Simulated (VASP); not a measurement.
# Mo (Im-3m) in VASP: single point with PBE

Aim: the single point of Mo with PBE.

All numbers are computed with VASP 6.6.1; they aren't measurements. Logs are shortened: lines on timing, memory, paths and dates and some standing lists are left out, and cuts for length are marked.

## 1. The cell of the first run

Symmetry: Im-3m, No. 229, cubic system. Conventional cell: a = 3.147 Å, b = 3.147 Å, c = 3.147 Å, α = 90.00°, β = 90.00°, γ = 90.00°. Within 3.6 Å of Mo (site symmetry m-3m) lie 14 Mo at 2.73 to 3.15 Å.

## 2. Single point, PBE

The input, INCAR:

```
SYSTEM = Mo
PREC = Accurate ; ENCUT = 500
EDIFF = 1E-6 ; ISMEAR = 0
SIGMA = 0.1 ; LREAL = .FALSE.
LASPH = .TRUE. ; NELM = 120
ALGO = Normal ; ISIF = 2
LWAVE = .FALSE. ; LCHARG = .FALSE.
GGA = PE ; NBANDS = 13
GGA_COMPAT = .FALSE.
```

The input, KPOINTS:

```
regular mesh
0
G
  14 14 14
  0 0 0
```

The input, POSCAR:

```
Mo
1.0
   -1.5734150000      1.5734150000      1.5734150000
    1.5734150000     -1.5734150000      1.5734150000
    1.5734150000      1.5734150000     -1.5734150000
Mo
1
Direct
    0.0000000000      0.0000000000      0.0000000000
```

Potentials or basis: VASP PAW PBE potentials, release 64 (Mo_sv).

Launch:

```sh
cat potpaw_PBE.64/Mo_sv/POTCAR > POTCAR
mpirun -np 1 vasp_std > vasp.out
```

OUTCAR:

```text
SYSTEM = Mo
   PREC = Accurate
   ENCUT = 500
   EDIFF = 1E-6
   ISMEAR = 0
   LREAL = .FALSE.
   LASPH = .TRUE.
   NELM = 120
   ISIF = 2
   GGA = PE

 ion  position               nearest neighbor table
   1  0.000  0.000  0.000-

  LATTYP: Found a body centered cubic cell.
 ALAT       =     3.1468300000

  Lattice vectors:

 A1 = (  -1.5734150000,   1.5734150000,   1.5734150000)
 A2 = (   1.5734150000,  -1.5734150000,   1.5734150000)
 A3 = (   1.5734150000,   1.5734150000,  -1.5734150000)

Analysis of symmetry for initial positions (statically):
=====================================================================
 Subroutine PRICEL returns:
 Original cell was already a primitive cell.

 Routine SETGRP: Setting up the symmetry group for a
 body centered cubic supercell.

 Subroutine GETGRP returns: Found 48 space group operations
 (whereof 48 operations were pure point group operations)
 out of a pool of 48 trial point group operations.

The static configuration has the point symmetry O_h .

Analysis of symmetry for dynamics (positions and initial velocities):
=====================================================================
 Subroutine PRICEL returns:
 Original cell was already a primitive cell.

 Routine SETGRP: Setting up the symmetry group for a
 body centered cubic supercell.

 Subroutine GETGRP returns: Found 48 space group operations
 (whereof 48 operations were pure point group operations)
 out of a pool of 48 trial point group operations.

The dynamic configuration has the point symmetry O_h .

 Subroutine INISYM returns: Found 48 space group operations
 (whereof 48 operations are pure point group operations),
 and found     1 'primitive' translations

----------------------------------------------------------------------------------------

                                     Primitive cell

  volume of cell :      15.5808

  direct lattice vectors                    reciprocal lattice vectors
    -1.573415000  1.573415000  1.573415000     0.000000000  0.317780115  0.317780115
     1.573415000 -1.573415000  1.573415000     0.317780115  0.000000000  0.317780115
     1.573415000  1.573415000 -1.573415000     0.317780115  0.317780115  0.000000000

  length of vectors
     2.725234721  2.725234721  2.725234721     0.449408949  0.449408949  0.449408949

  position of ions in fractional coordinates (direct lattice)
     0.000000000  0.000000000  0.000000000

  ion indices of the primitive-cell ions
   primitive index   ion index
                 1           1

----------------------------------------------------------------------------------------

 KPOINTS: regular mesh

Automatic generation of k-mesh.
 Grid dimensions read from file:
 generate k-points for:   14   14   14

 Generating k-lattice:

  Cartesian coordinates                     Fractional coordinates (reciprocal lattice)
     0.000000000  0.022698580  0.022698580     0.071428571  0.000000000  0.000000000
     0.022698580  0.000000000  0.022698580     0.000000000  0.071428571  0.000000000
     0.022698580  0.022698580  0.000000000     0.000000000  0.000000000  0.071428571

  Length of vectors
     0.032100639  0.032100639  0.032100639

  Shift w.r.t. Gamma in fractional coordinates (k-lattice)
     0.000000000  0.000000000  0.000000000

 Subroutine IBZKPT returns following result:
 ===========================================

 Found    104 irreducible k-points:

 Following reciprocal coordinates:
            Coordinates               Weight
  0.000000  0.000000  0.000000      1.000000
  0.071429  0.000000  0.000000     12.000000
  0.142857  0.000000  0.000000     12.000000
  0.214286  0.000000  0.000000     12.000000
  0.285714  0.000000  0.000000     12.000000
  0.357143  0.000000  0.000000     12.000000
[... 16 lines left out ...]
  0.285714  0.285714  0.000000     24.000000
  0.357143  0.285714  0.000000     24.000000
 [... further k-points ...]
   k-points           NKPTS =    104   k-points in BZ     NKDIM =    104   number of bands    NBANDS=     13
   number of dos      NEDOS =    301   number of ions     NIONS =      1
   total plane-waves  NPLWV =   8000
   dimension x,y,z NGX =    20 NGY =   20 NGZ =   20
   dimension x,y,z NGXF=    40 NGYF=   40 NGZF=   40
   ions per type =               1
   NGX,Y,Z   is equivalent  to a cutoff of  12.20, 12.20, 12.20 a.u.
   NGXF,Y,Z  is equivalent  to a cutoff of  24.40, 24.40, 24.40 a.u.
 SYSTEM =  Mo
   PREC   = accura    normal or accurate (medium, high low for compatibility)
   ISTART =      0    job   : 0-new  1-cont  2-samecut
   ICHARG =      2    charge: 1-file 2-atom 10-const
   ISPIN  =      1    spin polarized calculation?
   LNONCOLLINEAR =      F non collinear calculations
   LSORBIT =      F    spin-orbit coupling
   LASPH  =      T    aspherical Exc in radial PAW
   ENCUT  =  500.0 eV  36.75 Ry    6.06 a.u.   4.97  4.97  4.97*2*pi/ulx,y,z
   NELM   =    120;   NELMIN=  2; NELMDL= -5     # of ELM steps
   EDIFF  = 0.1E-05   stopping-criterion for ELM
   LREAL  =      F    real-space projection
   EDIFFG = 0.1E-04   stopping-criterion for IOM
   NSW    =      0    number of steps for IOM
   IBRION =     -1    ionic relax: 0-MD 1-quasi-New 2-CG
   NFREE  =      0    steps in history (QN), initial steepest desc. (CG)
   ISIF   =      2    stress and relaxation
   ISYM   =      2    0-nonsym 1-usesym 2-fastsym
   POTIM  = 0.5000    time-step for ionic-motion
   TEBEG  =    0.0;   TEEND  =   0.0 temperature during run
   PSTRESS=    0.0 pullay stress
   NELECT =      14.0000    total number of electrons
   NUPDOWN=      -1.0000    fix difference up-down
   EMIN   =  10.00;   EMAX   =-10.00  energy-range for DOS
   EFERMI =   0.00;   METHOD = LEGACY
   ISMEAR =     0;   SIGMA  =   0.10  broadening in eV -4-tet -1-fermi 0-gaus
   EFERMI_NEDOS =   21; number of points for ismear=-14 and -15
   IALGO  =     38    algorithm
   IMIX   =      4    mixing-type and parameters
     AMIX     =   0.40;   BMIX     =  1.00
     AMIX_MAG =   1.60;   BMIX_MAG =  1.00
  volume/ion in A,a.u.               =      15.58       105.14
  Fermi-wavevector in a.u.,A,eV,Ry     =   1.579747  2.985289 33.954710  2.495601
  Thomas-Fermi vector in A             =   2.680079
   LORBIT       =      0    0 simple, 1 ext, 2 COOP (PROOUT), +10 PAW based schemes
   GGA     = PE    functional components
   LHFCALC =     F    Hartree Fock is set to
   AEXX    =    0.0000 exact exchange contribution
   IVDW    =     0    specifies the selected vdW correction
   LEPSILON=     F    determine dielectric tensor
   LRPA    =     F    only Hartree local field effects (RPA)
 non-spin polarized calculation
 Gauss-broadening in eV      SIGMA  =   0.10
  energy-cutoff  :      500.00
  volume of cell :       15.58
 maximum number of plane-waves:       410
   NGX =  9   NGY =  9   NGZ =  9

 number of electron      14.0000001 magnetization

 Free energy of the ion-electron system (eV)
  ---------------------------------------------------
  ext. energy  EPLUGINS =         0.00000000
  ---------------------------------------------------
  free energy    TOTEN  =       -10.92069456 eV

  energy without entropy =      -10.91429947  energy(sigma->0) =      -10.91749702

 E-fermi :  12.6900     XC(G=0): -13.4118

 val. band max:       12.6875629181   @ k =   0.3571   0.0714   0.0714
 cond. band min:      12.6976431357   @ k =  -0.3571   0.3571   0.2857
 fundamental gap:      0.0100802176
 Fermi energy:        12.6899856306

 k-point     1 :       0.0000    0.0000    0.0000
  band No.  band energies     occupation
      1     -48.6530      2.00000
      2     -21.9107      2.00000
      3     -21.9107      2.00000
      4     -21.9107      2.00000
      5       5.3993      2.00000
      6      11.2656      2.00000
      7      11.2656      2.00000
      8      11.2656      2.00000
      9      14.3043      0.00000
     10      14.3043      0.00000
     11      27.4840      0.00000
     12      27.4840      0.00000
     13      27.4840      0.00000

 k-point     2 :       0.0714    0.0000    0.0000
  band No.  band energies     occupation
      1     -48.6400      2.00000
      2     -21.9856      2.00000
      3     -21.9338      2.00000
      4     -21.9113      2.00000
      5       5.6252      2.00000
      6      11.1383      2.00000
      7      11.2434      2.00000
      8      11.4780      2.00000
      9      14.1205      0.00000
     10      14.3078      0.00000
     11      27.6511      0.00000
     12      27.8653      0.00000
     13      27.9253      0.00000

 k-point     3 :       0.1429    0.0000    0.0000
  band No.  band energies     occupation
      1     -48.6035      2.00000
      2     -22.1925      2.00000
      3     -21.9981      2.00000
      4     -21.9129      2.00000
      5       6.2451      2.00000
      6      10.8014      2.00000
      7      11.1390      2.00000
      8      12.1008      2.00000
      9      13.7972      0.00000
     10      14.3318      0.00000
     11      27.9701      0.00000
     12      28.8674      0.00000
     13      28.9578      0.00000
[... 305 lines left out ...]
 k-point    23 :       0.2857    0.2857    0.0000
  band No.  band energies     occupation
      1     -48.3616      2.00000
      2     -23.0490      2.00000
      3     -22.6739      2.00000
      4     -22.0799      2.00000
      5       8.7230      2.00000
      6       9.7897      2.00000
      7      10.8779      2.00000
      8      14.2936      0.00000
      9      15.1064      0.00000
     10      20.7436      0.00000
     11      23.5420      0.00000
     12      25.1815      0.00000
     13      29.6026      0.00000

 k-point    24 :       0.3571    0.2857    0.0000
  band No.  band energies     occupation
      1     -48.3531      2.00000
      2     -22.9958      2.00000
      3     -22.7792      2.00000
      4     -22.0873      2.00000
      5       8.7537      2.00000
      6       9.9602      2.00000
      7      10.7177      2.00000
      8      14.5321      0.00000
      9      15.0246      0.00000
     10      22.0593      0.00000
     11      22.8557      0.00000
     12      24.1920      0.00000
     13      29.9296      0.00000

 [... further k-points ...]

------------------------ aborting loop because EDIFF is reached ----------------------------------------

  FORCE on cell =-STRESS in cart. coord.  units (eV):
  Direction    XX          YY          ZZ          XY          YZ          ZX
  --------------------------------------------------------------------------------------
  -------------------------------------------------------------------------------------
  Total        0.4623835      0.4623835      0.4623835      0.0000000      0.0000000      0.0000000
  in kB       47.5469894     47.5469894     47.5469894      0.0000000      0.0000000      0.0000000
  external PRESSURE =      47.5469894 kB  Pullay stress =       0.0000000 kB

 VOLUME and BASIS-vectors are now :
 -----------------------------------------------------------------------------
  energy-cutoff  :      500.00
  volume of cell :       15.58
      direct lattice vectors                 reciprocal lattice vectors
    -1.573415000  1.573415000  1.573415000     0.000000000  0.317780115  0.317780115
     1.573415000 -1.573415000  1.573415000     0.317780115  0.000000000  0.317780115
     1.573415000  1.573415000 -1.573415000     0.317780115  0.317780115  0.000000000

 POSITION                                       TOTAL-FORCE (eV/Angst)
 -----------------------------------------------------------------------------------
      0.00000      0.00000      0.00000         0.000000     -0.000000      0.000000
 -----------------------------------------------------------------------------------
    total drift:                                0.000000     -0.000000      0.000000

  FREE ENERGIE OF THE ION-ELECTRON SYSTEM (eV)
  ---------------------------------------------------
  free  energy   TOTEN  =       -10.9206945598 eV

  energy  without entropy=      -10.9142994744  energy(sigma->0) =      -10.91749702
```

Run time: 9.2 s. Hardware: 1 thread of Intel Xeon (Emerald Rapids), shared host; peak memory 0.14 GiB.

Results:

```yaml
Free_energy: -10.9207 eV
Pressure: 4.8 GPa
Band_gap_on_the_k_mesh: zero (bands 7 and 8 overlap by 5.37 eV)
```

Caveat: the cell stands under pressure.
